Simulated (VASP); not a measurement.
# TaSnO3 (Pm-3m) in VASP: single point with LDA

Aim: the single point of TaSnO3 with LDA.

Program: VASP 6.6.1. These are calculated values, not measurements. Logs are shortened: lines on timing, memory, paths and dates and some standing lists are left out, and cuts for length are marked.

### Step 1. The cell of the first run

It takes space group Pm-3m (No. 221, cubic). Conventional cell: a = 4.123 Å, b = 4.123 Å, c = 4.123 Å, α = 90.00°, β = 90.00°, γ = 90.00°. Ta (site symmetry m-3m) has 6 O at 2.06 Å within 2.7 Å. Sn (site symmetry m-3m) has 12 O at 2.92 Å and 8 Ta at 3.57 Å within 3.8 Å. Within 2.7 Å of O (site symmetry 4/mmm) lie 2 Ta at 2.06 Å.

### Step 2. Single point, LDA

File INCAR:

```
SYSTEM = TaSnO3
PREC = Accurate
ENCUT = 600
EDIFF = 1E-6
ISMEAR = 0
SIGMA = 0.05
LREAL = .False.
LASPH = .True.
NELM = 120
ALGO = Normal
ISIF = 2
LWAVE = .False.
LCHARG = .False.
NBANDS = 30
GGA_COMPAT = .False.
```

File KPOINTS:

```
regular mesh
0
Gamma
  6 6 6
  0 0 0
```

File POSCAR:

```
TaSnO3
1.0
    4.1231152484      0.0000000000      0.0000000000
    0.0000000000      4.1231152484      0.0000000000
    0.0000000000      0.0000000000      4.1231152484
Ta Sn O
1 1 3
Direct
    0.5000000000      0.5000000000      0.5000000000
    0.0000000000      0.0000000000      0.0000000000
    0.0000000000      0.5000000000      0.5000000000
    0.5000000000      0.0000000000      0.5000000000
    0.5000000000      0.5000000000      0.0000000000
```

Potentials or basis: VASP PAW LDA potentials, release 64 (Ta_pv, Sn_d, O).

Command:

```
$ cat potpaw_LDA.64/Ta_pv/POTCAR potpaw_LDA.64/Sn_d/POTCAR potpaw_LDA.64/O/POTCAR > POTCAR
$ mpirun -np 1 vasp_std > vasp.out
```

OUTCAR:

```text
SYSTEM = TaSnO3
   PREC = Accurate
   ENCUT = 600
   EDIFF = 1E-6
   ISMEAR = 0
   LREAL = .False.
   LASPH = .True.
   NELM = 120
   ISIF = 2

 ion  position               nearest neighbor table
   1  0.500  0.500  0.500-   3 2.06   4 2.06   5 2.06   5 2.06   4 2.06   3 2.06   2 3.57   2 3.57
                             2 3.57   2 3.57   2 3.57   2 3.57   2 3.57   2 3.57
   2  0.000  0.000  0.000-   1 3.57   1 3.57   1 3.57   1 3.57   1 3.57   1 3.57   1 3.57   1 3.57

   3  0.000  0.500  0.500-   1 2.06   1 2.06
   4  0.500  0.000  0.500-   1 2.06   1 2.06
   5  0.500  0.500  0.000-   1 2.06   1 2.06

  LATTYP: Found a simple cubic cell.
 ALAT       =     4.1231152484

  Lattice vectors:

 A1 = (   4.1231152484,   0.0000000000,   0.0000000000)
 A2 = (   0.0000000000,   4.1231152484,   0.0000000000)
 A3 = (   0.0000000000,   0.0000000000,   4.1231152484)

Analysis of symmetry for initial positions (statically):
=====================================================================
 Subroutine PRICEL returns:
 Original cell was already a primitive cell.

 Routine SETGRP: Setting up the symmetry group for a
 simple cubic supercell.

 Subroutine GETGRP returns: Found 48 space group operations
 (whereof 48 operations were pure point group operations)
 out of a pool of 48 trial point group operations.

The static configuration has the point symmetry O_h .

Analysis of symmetry for dynamics (positions and initial velocities):
=====================================================================
 Subroutine PRICEL returns:
 Original cell was already a primitive cell.

 Routine SETGRP: Setting up the symmetry group for a
 simple cubic supercell.

 Subroutine GETGRP returns: Found 48 space group operations
 (whereof 48 operations were pure point group operations)
 out of a pool of 48 trial point group operations.

The dynamic configuration has the point symmetry O_h .

 Subroutine INISYM returns: Found 48 space group operations
 (whereof 48 operations are pure point group operations),
 and found     1 'primitive' translations

----------------------------------------------------------------------------------------

                                     Primitive cell

  volume of cell :      70.0933

  direct lattice vectors                    reciprocal lattice vectors
     4.123115248  0.000000000  0.000000000     0.242535059  0.000000000  0.000000000
     0.000000000  4.123115248  0.000000000     0.000000000  0.242535059  0.000000000
     0.000000000  0.000000000  4.123115248     0.000000000  0.000000000  0.242535059

  length of vectors
     4.123115248  4.123115248  4.123115248     0.242535059  0.242535059  0.242535059

  position of ions in fractional coordinates (direct lattice)
     0.500000000  0.500000000  0.500000000
     0.000000000  0.000000000  0.000000000
     0.000000000  0.500000000  0.500000000
     0.500000000  0.000000000  0.500000000
     0.500000000  0.500000000  0.000000000

  ion indices of the primitive-cell ions
   primitive index   ion index
                 1           1
                 2           2
                 3           3
                 4           4
                 5           5

----------------------------------------------------------------------------------------

 KPOINTS: regular mesh

Automatic generation of k-mesh.
 Grid dimensions read from file:
 generate k-points for:    6    6    6

 Generating k-lattice:

  Cartesian coordinates                     Fractional coordinates (reciprocal lattice)
     0.040422510  0.000000000  0.000000000     0.166666667  0.000000000  0.000000000
     0.000000000  0.040422510  0.000000000     0.000000000  0.166666667  0.000000000
     0.000000000  0.000000000  0.040422510     0.000000000  0.000000000  0.166666667

  Length of vectors
     0.040422510  0.040422510  0.040422510

  Shift w.r.t. Gamma in fractional coordinates (k-lattice)
     0.000000000  0.000000000  0.000000000

 Subroutine IBZKPT returns following result:
 ===========================================

 Found     20 irreducible k-points:

 Following reciprocal coordinates:
            Coordinates               Weight
  0.000000  0.000000  0.000000      1.000000
  0.166667  0.000000  0.000000      6.000000
  0.333333  0.000000  0.000000      6.000000
  0.500000  0.000000  0.000000      3.000000
  0.166667  0.166667  0.000000     12.000000
  0.333333  0.166667  0.000000     24.000000
[... 12 lines left out ...]
  0.500000  0.500000  0.333333      6.000000
  0.500000  0.500000  0.500000      1.000000
   k-points           NKPTS =     20   k-points in BZ     NKDIM =     20   number of bands    NBANDS=     30
   number of dos      NEDOS =    301   number of ions     NIONS =      5
   total plane-waves  NPLWV =  46656
   dimension x,y,z NGX =    36 NGY =   36 NGZ =   36
   dimension x,y,z NGXF=    72 NGYF=   72 NGZF=   72
   ions per type =               1   1   3
   NGX,Y,Z   is equivalent  to a cutoff of  14.52, 14.52, 14.52 a.u.
   NGXF,Y,Z  is equivalent  to a cutoff of  29.03, 29.03, 29.03 a.u.
 SYSTEM =  TaSnO3
   PREC   = accura    normal or accurate (medium, high low for compatibility)
   ISTART =      0    job   : 0-new  1-cont  2-samecut
   ICHARG =      2    charge: 1-file 2-atom 10-const
   ISPIN  =      1    spin polarized calculation?
   LNONCOLLINEAR =      F non collinear calculations
   LSORBIT =      F    spin-orbit coupling
   LASPH  =      T    aspherical Exc in radial PAW
   ENCUT  =  600.0 eV  44.10 Ry    6.64 a.u.   8.23  8.23  8.23*2*pi/ulx,y,z
   NELM   =    120;   NELMIN=  2; NELMDL= -5     # of ELM steps
   EDIFF  = 0.1E-05   stopping-criterion for ELM
   LREAL  =      F    real-space projection
   EDIFFG = 0.1E-04   stopping-criterion for IOM
   NSW    =      0    number of steps for IOM
   IBRION =     -1    ionic relax: 0-MD 1-quasi-New 2-CG
   NFREE  =      0    steps in history (QN), initial steepest desc. (CG)
   ISIF   =      2    stress and relaxation
   ISYM   =      2    0-nonsym 1-usesym 2-fastsym
   POTIM  = 0.5000    time-step for ionic-motion
   TEBEG  =    0.0;   TEEND  =   0.0 temperature during run
   PSTRESS=    0.0 pullay stress
   NELECT =      43.0000    total number of electrons
   NUPDOWN=      -1.0000    fix difference up-down
   EMIN   =  10.00;   EMAX   =-10.00  energy-range for DOS
   EFERMI =   0.00;   METHOD = LEGACY
   ISMEAR =     0;   SIGMA  =   0.05  broadening in eV -4-tet -1-fermi 0-gaus
   EFERMI_NEDOS =   21; number of points for ismear=-14 and -15
   IALGO  =     38    algorithm
   IMIX   =      4    mixing-type and parameters
     AMIX     =   0.40;   BMIX     =  1.00
     AMIX_MAG =   1.60;   BMIX_MAG =  1.00
  volume/ion in A,a.u.               =      14.02        94.60
  Fermi-wavevector in a.u.,A,eV,Ry     =   1.391038  2.628680 26.327074  1.934985
  Thomas-Fermi vector in A             =   2.514915
   LORBIT       =      0    0 simple, 1 ext, 2 COOP (PROOUT), +10 PAW based schemes
   GGA     = CA    functional components
   LHFCALC =     F    Hartree Fock is set to
   AEXX    =    0.0000 exact exchange contribution
   IVDW    =     0    specifies the selected vdW correction
   LEPSILON=     F    determine dielectric tensor
   LRPA    =     F    only Hartree local field effects (RPA)
 non-spin polarized calculation
 Gauss-broadening in eV      SIGMA  =   0.05
  energy-cutoff  :      600.00
  volume of cell :       70.09
 maximum number of plane-waves:      2364
 NGX is ok and might be reduce to    36

 number of electron      42.9999986 magnetization

 Free energy of the ion-electron system (eV)
  ---------------------------------------------------
  ext. energy  EPLUGINS =         0.00000000
  ---------------------------------------------------
  free energy    TOTEN  =       -44.28628213 eV

  energy without entropy =      -44.27928644  energy(sigma->0) =      -44.28278429

 E-fermi :   6.8374     XC(G=0): -11.5136

 val. band max:        6.7935239191   @ k =   0.1667   0.0000   0.0000
 cond. band min:       6.8410718734   @ k =   0.3333   0.1667   0.0000
 fundamental gap:      0.0475479542
 Fermi energy:         6.8374488991

 k-point     1 :       0.0000    0.0000    0.0000
  band No.  band energies     occupation
      1     -29.5501      2.00000
      2     -29.5501      2.00000
      3     -29.5501      2.00000
      4     -16.0545      2.00000
      5     -16.0545      2.00000
      6     -16.0278      2.00000
[... 22 lines left out ...]
     29      10.1193      0.00000
     30      12.7128      0.00000

 k-point     2 :       0.1667    0.0000    0.0000
  band No.  band energies     occupation
      1     -29.5664      2.00000
      2     -29.5495      2.00000
      3     -29.5495      2.00000
      4     -16.0519      2.00000
      5     -16.0486      2.00000
      6     -16.0295      2.00000
[... 22 lines left out ...]
     29      11.0047      0.00000
     30      13.0656      0.00000

 k-point     3 :       0.3333    0.0000    0.0000
  band No.  band energies     occupation
      1     -29.5987      2.00000
      2     -29.5484      2.00000
      3     -29.5484      2.00000
      4     -16.0467      2.00000
      5     -16.0367      2.00000
      6     -16.0328      2.00000
[... 22 lines left out ...]
     29      11.9674      0.00000
     30      13.8744      0.00000

 k-point     4 :       0.5000    0.0000    0.0000
  band No.  band energies     occupation
      1     -29.6147      2.00000
      2     -29.5478      2.00000
      3     -29.5478      2.00000
      4     -16.0441      2.00000
      5     -16.0345      2.00000
      6     -16.0345      2.00000
[... 22 lines left out ...]
     29      12.2253      0.00000
     30      14.3583      0.00000

 k-point     5 :       0.1667    0.1667    0.0000
  band No.  band energies     occupation
      1     -29.5659      2.00000
      2     -29.5657      2.00000
      3     -29.5490      2.00000
      4     -16.0484      2.00000
      5     -16.0444      2.00000
      6     -16.0324      2.00000
[... 22 lines left out ...]
     29      11.5353      0.00000
     30      13.5395      0.00000
[... 394 lines left out ...]
     29      13.8731      0.00000
     30      15.3624      0.00000

 k-point    18 :       0.5000    0.3333    0.3333
  band No.  band energies     occupation
      1     -29.6106      2.00000
      2     -29.5942      2.00000
      3     -29.5940      2.00000
      4     -16.0524      2.00000
      5     -16.0500      2.00000
      6     -16.0454      2.00000
[... 22 lines left out ...]
     29      14.4646      0.00000
     30      14.7883      0.00000

 k-point    19 :       0.5000    0.5000    0.3333
  band No.  band energies     occupation
      1     -29.6100      2.00000
      2     -29.6100      2.00000
      3     -29.5935      2.00000
      4     -16.0566      2.00000
      5     -16.0494      2.00000
      6     -16.0494      2.00000
[... 22 lines left out ...]
     29      14.6571      0.00000
     30      14.6580      0.00000

 k-point    20 :       0.5000    0.5000    0.5000
  band No.  band energies     occupation
      1     -29.6093      2.00000
      2     -29.6093      2.00000
      3     -29.6093      2.00000
      4     -16.0543      2.00000
      5     -16.0543      2.00000
      6     -16.0543      2.00000
[... 22 lines left out ...]
     29      13.5963      0.00000
     30      13.5963      0.00000

------------------------ aborting loop because EDIFF is reached ----------------------------------------

  FORCE on cell =-STRESS in cart. coord.  units (eV):
  Direction    XX          YY          ZZ          XY          YZ          ZX
  --------------------------------------------------------------------------------------
  -------------------------------------------------------------------------------------
  Total       -7.1127081     -7.1127081     -7.1127081     -0.0000000      0.0000000     -0.0000000
  in kB     -162.5807575   -162.5807575   -162.5807575     -0.0000000      0.0000000     -0.0000000
  external PRESSURE =    -162.5807575 kB  Pullay stress =       0.0000000 kB

 VOLUME and BASIS-vectors are now :
 -----------------------------------------------------------------------------
  energy-cutoff  :      600.00
  volume of cell :       70.09
      direct lattice vectors                 reciprocal lattice vectors
     4.123115248  0.000000000  0.000000000     0.242535059  0.000000000  0.000000000
     0.000000000  4.123115248  0.000000000     0.000000000  0.242535059  0.000000000
     0.000000000  0.000000000  4.123115248     0.000000000  0.000000000  0.242535059

 POSITION                                       TOTAL-FORCE (eV/Angst)
 -----------------------------------------------------------------------------------
      2.06156      2.06156      2.06156         0.000000      0.000000      0.000000
      0.00000      0.00000      0.00000         0.000000      0.000000      0.000000
      0.00000      2.06156      2.06156         0.000000      0.000000      0.000000
      2.06156      0.00000      2.06156         0.000000      0.000000      0.000000
      2.06156      2.06156      0.00000         0.000000      0.000000      0.000000
 -----------------------------------------------------------------------------------
    total drift:                                0.000000      0.000000      0.000000

  FREE ENERGIE OF THE ION-ELECTRON SYSTEM (eV)
  ---------------------------------------------------
  free  energy   TOTEN  =       -44.2862821275 eV

  energy  without entropy=      -44.2792864436  energy(sigma->0) =      -44.28278429
```

Wall time 44 s (1 thread of Intel Xeon 8481C, shared host); peak memory 0.2 GiB.

What came out:

```yaml
Free_energy: -44.2863 eV
Pressure: -16.3 GPa
Band_gap_on_the_k_mesh: zero (an odd number of electrons rules out a gap without spin polarisation)
```

Levels at points of the mesh, in eV from the Fermi level:
| k point | band 17 | band 18 | band 19 | band 20 | band 21 | band 22 | band 23 | band 24 | band 25 | band 26 |
| --- | --- | --- | --- | --- | --- | --- | --- | --- | --- | --- |
| (0.00, 0.00, 0.00) | -4.31 | -4.31 | -4.07 | -4.07 | -4.07 | -0.67 | -0.67 | -0.67 | 3.12 | 3.12 |
| (0.50, 0.00, 0.00) | -5.44 | -4.63 | -4.04 | -4.04 | -2.80 | -0.74 | -0.60 | 1.43 | 1.43 | 2.76 |
| (0.50, 0.50, 0.00) | -5.68 | -5.68 | -4.86 | -4.10 | -3.35 | 1.12 | 1.23 | 1.23 | 1.72 | 1.72 |
| (0.50, 0.50, 0.50) | -7.85 | -7.06 | -3.35 | -3.35 | -3.35 | 2.18 | 2.18 | 2.18 | 3.15 | 3.15 |

Caveat: the cell stands under tension; spin-orbit coupling is left out, which moves the levels of the heavy elements; an odd number of electrons without spin polarisation forces a metal; a magnetic or distorted state may lie lower.

The gap in the log of VASP goes by the Fermi energy; the results here count the filled bands.